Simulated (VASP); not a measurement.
# MoS2 (F-43m) in VASP: single point with PBEsol

Aim: the single point of MoS2 with PBEsol.

All numbers are computed with VASP 6.6.1; they aren't measurements. Logs are shortened: lines on timing, memory, paths and dates and some standing lists are left out, and cuts for length are marked.

**1. The cell of the first run**

Symmetry: F-43m, No. 216, cubic system. Conventional cell: a = 9.599 Å, b = 9.599 Å, c = 9.599 Å, α = 90.00°, β = 90.00°, γ = 90.00°. Within 3.1 Å of Mo (site symmetry 3m) lie 6 S at 2.37 to 2.51 Å and 3 Mo at 2.96 Å. Within 3.2 Å of S (site symmetry 3m) lie 3 Mo at 2.37 Å and 3 S at 3.12 Å. S (site symmetry 3m) has 3 Mo at 2.51 Å and 12 S at 3.22 to 3.57 Å within 3.6 Å.

**2. Single point, PBEsol**

Input file INCAR:

```
PREC = Accurate
ENCUT = 500
EDIFF = 1E-6
ISMEAR = -1
SIGMA = 0.15
LREAL = False
LASPH = True
NELM = 120
ALGO = Normal
ISIF = 2
LWAVE = False
LCHARG = False
GGA = PS
NBANDS = 64
GGA_COMPAT = False
```

Input file KPOINTS:

```
regular mesh
0
Gamma
  4 4 4
```

Input file POSCAR:

```
MoS2
1.0
    0.0000000000      4.7996000000      4.7996000000
    4.7996000000      0.0000000000      4.7996000000
    4.7996000000      4.7996000000      0.0000000000
Mo S
4 8
Direct
    0.1411520000      0.1411520000      0.1411520000
    0.1411520000      0.1411520000      0.5765430000
    0.1411520000      0.5765430000      0.1411520000
    0.5765430000      0.1411520000      0.1411520000
    0.8447260000      0.3850910000      0.3850910000
    0.3850910000      0.3850910000      0.8447260000
    0.3850910000      0.8447260000      0.3850910000
    0.8815220000      0.3554330000      0.8815220000
    0.3554330000      0.8815220000      0.8815220000
    0.8815220000      0.8815220000      0.8815220000
    0.8815220000      0.8815220000      0.3554330000
    0.3850910000      0.3850910000      0.3850910000
```

Potentials or basis: VASP PAW PBE potentials, release 64 (Mo_sv, S).

On the command line:

```
$ cat potpaw_PBE.64/Mo_sv/POTCAR potpaw_PBE.64/S/POTCAR > POTCAR
$ mpirun -np 1 vasp_std > vasp.out
```

OUTCAR:

```text
PREC = Accurate
   ENCUT = 500
   EDIFF = 1E-6
   ISMEAR = -1
   LREAL = False
   LASPH = True
   NELM = 120
   ISIF = 2
   GGA = PS

 ion  position               nearest neighbor table
   1  0.141  0.141  0.141-   5 2.37   6 2.37   7 2.37   8 2.51   9 2.51  11 2.51   2 2.96   3 2.96
                             4 2.96
   2  0.141  0.141  0.577-   5 2.37   7 2.37  12 2.37   9 2.51   8 2.51  10 2.51   1 2.96   3 2.96
                             4 2.96
   3  0.141  0.577  0.141-   5 2.37   6 2.37  12 2.37  11 2.51   9 2.51  10 2.51   1 2.96   2 2.96
                             4 2.96
   4  0.577  0.141  0.141-   6 2.37   7 2.37  12 2.37  11 2.51   8 2.51  10 2.51   1 2.96   2 2.96
                             3 2.96
   5  0.845  0.385  0.385-   2 2.37   3 2.37   1 2.37
   6  0.385  0.385  0.845-   3 2.37   4 2.37   1 2.37
   7  0.385  0.845  0.385-   2 2.37   4 2.37   1 2.37
   8  0.882  0.355  0.882-   2 2.51   4 2.51   1 2.51
   9  0.355  0.882  0.882-   2 2.51   3 2.51   1 2.51
  10  0.882  0.882  0.882-   2 2.51   3 2.51   4 2.51
  11  0.882  0.882  0.355-   3 2.51   4 2.51   1 2.51
  12  0.385  0.385  0.385-   3 2.37   4 2.37   2 2.37

  LATTYP: Found a face centered cubic cell.
 ALAT       =     9.5992000000

  Lattice vectors:

 A1 = (   0.0000000000,   4.7996000000,   4.7996000000)
 A2 = (   4.7996000000,   0.0000000000,   4.7996000000)
 A3 = (   4.7996000000,   4.7996000000,   0.0000000000)

Analysis of symmetry for initial positions (statically):
=====================================================================
 Subroutine PRICEL returns:
 Original cell was already a primitive cell.

 Routine SETGRP: Setting up the symmetry group for a
 face centered cubic supercell.

 Subroutine GETGRP returns: Found 24 space group operations
 (whereof 24 operations were pure point group operations)
 out of a pool of 48 trial point group operations.

The static configuration has the point symmetry T_d .

Analysis of symmetry for dynamics (positions and initial velocities):
=====================================================================
 Subroutine PRICEL returns:
 Original cell was already a primitive cell.

 Routine SETGRP: Setting up the symmetry group for a
 face centered cubic supercell.

 Subroutine GETGRP returns: Found 24 space group operations
 (whereof 24 operations were pure point group operations)
 out of a pool of 48 trial point group operations.

The dynamic configuration has the point symmetry T_d .

 Subroutine INISYM returns: Found 24 space group operations
 (whereof 24 operations are pure point group operations),
 and found     1 'primitive' translations

----------------------------------------------------------------------------------------

                                     Primitive cell

  volume of cell :     221.1287

  direct lattice vectors                    reciprocal lattice vectors
     0.000000000  4.799600000  4.799600000    -0.104175348  0.104175348  0.104175348
     4.799600000  0.000000000  4.799600000     0.104175348 -0.104175348  0.104175348
     4.799600000  4.799600000  0.000000000     0.104175348  0.104175348 -0.104175348

  length of vectors
     6.787659414  6.787659414  6.787659414     0.180436996  0.180436996  0.180436996

  position of ions in fractional coordinates (direct lattice)
     0.141152000  0.141152000  0.141152000
     0.141152000  0.141152000  0.576543000
     0.141152000  0.576543000  0.141152000
     0.576543000  0.141152000  0.141152000
     0.844726000  0.385091000  0.385091000
     0.385091000  0.385091000  0.844726000
     0.385091000  0.844726000  0.385091000
     0.881522000  0.355433000  0.881522000
     0.355433000  0.881522000  0.881522000
     0.881522000  0.881522000  0.881522000
     0.881522000  0.881522000  0.355433000
     0.385091000  0.385091000  0.385091000

  ion indices of the primitive-cell ions
   primitive index   ion index
                 1           1
                 2           2
                 3           3
                 4           4
                 5           5
                 6           6
                 7           7
                 8           8
                 9           9
                10          10
                11          11
                12          12

----------------------------------------------------------------------------------------

 KPOINTS: regular mesh

Automatic generation of k-mesh.
 Grid dimensions read from file:
 generate k-points for:    4    4    4

 Generating k-lattice:

  Cartesian coordinates                     Fractional coordinates (reciprocal lattice)
    -0.026043837  0.026043837  0.026043837     0.250000000  0.000000000  0.000000000
     0.026043837 -0.026043837  0.026043837     0.000000000  0.250000000  0.000000000
     0.026043837  0.026043837 -0.026043837     0.000000000  0.000000000  0.250000000

  Length of vectors
     0.045109249  0.045109249  0.045109249

  Shift w.r.t. Gamma in fractional coordinates (k-lattice)
     0.000000000  0.000000000  0.000000000

 Subroutine IBZKPT returns following result:
 ===========================================

 Found      8 irreducible k-points:

 Following reciprocal coordinates:
            Coordinates               Weight
  0.000000  0.000000  0.000000      1.000000
  0.250000  0.000000  0.000000      8.000000
  0.500000  0.000000  0.000000      4.000000
  0.250000  0.250000  0.000000      6.000000
  0.500000  0.250000  0.000000     24.000000
 -0.250000  0.250000  0.000000     12.000000
  0.500000  0.500000  0.000000      3.000000
 -0.250000  0.500000  0.250000      6.000000
   k-points           NKPTS =      8   k-points in BZ     NKDIM =      8   number of bands    NBANDS=     64
   number of dos      NEDOS =    301   number of ions     NIONS =     12
   total plane-waves  NPLWV = 125000
   dimension x,y,z NGX =    50 NGY =   50 NGZ =   50
   dimension x,y,z NGXF=   100 NGYF=  100 NGZF=  100
   ions per type =               4   8
   NGX,Y,Z   is equivalent  to a cutoff of  12.25, 12.25, 12.25 a.u.
   NGXF,Y,Z  is equivalent  to a cutoff of  24.49, 24.49, 24.49 a.u.
 SYSTEM =  unknown system
   PREC   = accura    normal or accurate (medium, high low for compatibility)
   ISTART =      0    job   : 0-new  1-cont  2-samecut
   ICHARG =      2    charge: 1-file 2-atom 10-const
   ISPIN  =      1    spin polarized calculation?
   LNONCOLLINEAR =      F non collinear calculations
   LSORBIT =      F    spin-orbit coupling
   LASPH  =      T    aspherical Exc in radial PAW
   ENCUT  =  500.0 eV  36.75 Ry    6.06 a.u.  12.38 12.38 12.38*2*pi/ulx,y,z
   NELM   =    120;   NELMIN=  2; NELMDL= -5     # of ELM steps
   EDIFF  = 0.1E-05   stopping-criterion for ELM
   LREAL  =      F    real-space projection
[... 7 lines left out ...]
   TEBEG  =    0.0;   TEEND  =   0.0 temperature during run
   PSTRESS=    0.0 pullay stress
   NELECT =     104.0000    total number of electrons
   NUPDOWN=      -1.0000    fix difference up-down
   EMIN   =  10.00;   EMAX   =-10.00  energy-range for DOS
   EFERMI =   0.00;   METHOD = LEGACY
   ISMEAR =    -1;   SIGMA  =   0.15  broadening in eV -4-tet -1-fermi 0-gaus
   EFERMI_NEDOS =   21; number of points for ismear=-14 and -15
   IALGO  =     38    algorithm
   IMIX   =      4    mixing-type and parameters
     AMIX     =   0.40;   BMIX     =  1.00
     AMIX_MAG =   1.60;   BMIX_MAG =  1.00
  volume/ion in A,a.u.               =      18.43       124.35
  Fermi-wavevector in a.u.,A,eV,Ry     =   1.273125  2.405857 22.052951  1.620846
  Thomas-Fermi vector in A             =   2.405965
   LORBIT       =      0    0 simple, 1 ext, 2 COOP (PROOUT), +10 PAW based schemes
   GGA     = PS    functional components
   LHFCALC =     F    Hartree Fock is set to
   AEXX    =    0.0000 exact exchange contribution
   IVDW    =     0    specifies the selected vdW correction
   LEPSILON=     F    determine dielectric tensor
   LRPA    =     F    only Hartree local field effects (RPA)
 non-spin polarized calculation
  energy-cutoff  :      500.00
  volume of cell :      221.13
 maximum number of plane-waves:      5658
 NGX is ok and might be reduce to    50

 number of electron     103.9999998 magnetization

 Free energy of the ion-electron system (eV)
  ---------------------------------------------------
  ext. energy  EPLUGINS =         0.00000000
  ---------------------------------------------------
  free energy    TOTEN  =       -90.76336042 eV

  energy without entropy =      -90.23658987  energy(sigma->0) =      -90.49997515

 E-fermi :   6.6094     XC(G=0): -10.8757

 val. band max:        6.5885318724   @ k =  -0.2500   0.2500   0.0000
 cond. band min:       6.6184489313   @ k =   0.2500   0.2500   0.0000
 fundamental gap:      0.0299170589
 Fermi energy:         6.6093888240

 k-point     1 :       0.0000    0.0000    0.0000
  band No.  band energies     occupation
      1     -54.4789      2.00000
      2     -54.4293      2.00000
      3     -54.4293      2.00000
      4     -54.4293      2.00000
      5     -28.9384      2.00000
      6     -28.7125      2.00000
[... 56 lines left out ...]
     63      10.9268      0.00000
     64      10.9476      0.00000

 k-point     2 :       0.2500    0.0000    0.0000
  band No.  band energies     occupation
      1     -54.4784      2.00000
      2     -54.4298      2.00000
      3     -54.4293      2.00000
      4     -54.4293      2.00000
      5     -28.9285      2.00000
      6     -28.7101      2.00000
[... 391 lines left out ...]
     63       9.4586      0.00000
     64      10.1278      0.00000

 k-point     8 :      -0.2500    0.5000    0.2500
  band No.  band energies     occupation
      1     -54.4775      2.00000
      2     -54.4308      2.00000
      3     -54.4293      2.00000
      4     -54.4293      2.00000
      5     -28.9105      2.00000
      6     -28.7103      2.00000
[... 56 lines left out ...]
     63       9.5579      0.00000
     64       9.6877      0.00000

------------------------ aborting loop because EDIFF is reached ----------------------------------------

  FORCE on cell =-STRESS in cart. coord.  units (eV):
  Direction    XX          YY          ZZ          XY          YZ          ZX
  --------------------------------------------------------------------------------------
  -------------------------------------------------------------------------------------
  Total       -6.3339091     -6.3339091     -6.3339091      0.0000000      0.0000000     -0.0000000
  in kB      -45.8920312    -45.8920312    -45.8920312      0.0000000      0.0000000     -0.0000000
  external PRESSURE =     -45.8920312 kB  Pullay stress =       0.0000000 kB

 VOLUME and BASIS-vectors are now :
 -----------------------------------------------------------------------------
  energy-cutoff  :      500.00
  volume of cell :      221.13
      direct lattice vectors                 reciprocal lattice vectors
     0.000000000  4.799600000  4.799600000    -0.104175348  0.104175348  0.104175348
     4.799600000  0.000000000  4.799600000     0.104175348 -0.104175348  0.104175348
     4.799600000  4.799600000  0.000000000     0.104175348  0.104175348 -0.104175348

 POSITION                                       TOTAL-FORCE (eV/Angst)
 -----------------------------------------------------------------------------------
      1.35495      1.35495      1.35495         0.308707      0.308707      0.308707
      3.44465      3.44465      1.35495        -0.308707     -0.308707      0.308707
      3.44465      1.35495      3.44465        -0.308707      0.308707     -0.308707
      1.35495      3.44465      3.44465         0.308707     -0.308707     -0.308707
      3.69657      5.90263      5.90263        -0.144663      0.144663      0.144663
      5.90263      5.90263      3.69657         0.144663      0.144663     -0.144663
      5.90263      3.69657      5.90263         0.144663     -0.144663      0.144663
      5.93689      8.46191      5.93689        -0.121829      0.121829     -0.121829
      8.46191      5.93689      5.93689         0.121829     -0.121829     -0.121829
      8.46191      8.46191      8.46191         0.121829      0.121829      0.121829
      5.93689      5.93689      8.46191        -0.121829     -0.121829      0.121829
      3.69657      3.69657      3.69657        -0.144663     -0.144663     -0.144663
 -----------------------------------------------------------------------------------
    total drift:                                0.028047      0.028047      0.028047

  FREE ENERGIE OF THE ION-ELECTRON SYSTEM (eV)
  ---------------------------------------------------
  free  energy   TOTEN  =       -90.7633604248 eV

  energy  without entropy=      -90.2365898678  energy(sigma->0) =      -90.49997515
```

Wall time 5 min (1 thread of Intel Xeon 8259CL, shared host); peak memory 0.37 GiB.

Results:

| Item | Value |
| --- | --- |
| Free energy | -90.7634 eV |
| Pressure | -4.6 GPa |
| Largest force | 0.535 eV/Å |
| Band gap on the k mesh | zero (bands 52 and 53 overlap by 0.42 eV) |

Forces on the atoms (eV/Å):
```
Mo   0.309  0.309  0.309
Mo  -0.309 -0.309  0.309
Mo  -0.309  0.309 -0.309
Mo   0.309 -0.309 -0.309
S   -0.145  0.145  0.145
S    0.145  0.145 -0.145
S    0.145 -0.145  0.145
S   -0.122  0.122 -0.122
S    0.122 -0.122 -0.122
S    0.122  0.122  0.122
S   -0.122 -0.122  0.122
S   -0.145 -0.145 -0.145
```

Levels at points of the mesh, in eV from the Fermi level:
```csv
k point,band 48,band 49,band 50,band 51,band 52,band 53,band 54,band 55,band 56,band 57
"(0.00, 0.00, 0.00)",-1.61,-0.34,-0.34,-0.34,0.34,0.34,0.34,1.74,1.74,1.74
"(0.50, 0.00, 0.00)",-0.75,-0.75,-0.67,-0.67,-0.08,-0.08,0.28,1.86,1.86,1.86
"(0.50, 0.50, 0.00)",-1.02,-0.97,-0.68,-0.45,-0.25,0.36,0.36,1.74,1.74,1.89
```

Caveat: the cell stands under tension; the PAW data sets were made with another functional, which shifts forces and pressure a little.

The gap in the log of VASP goes by the Fermi energy; the results here count the filled bands.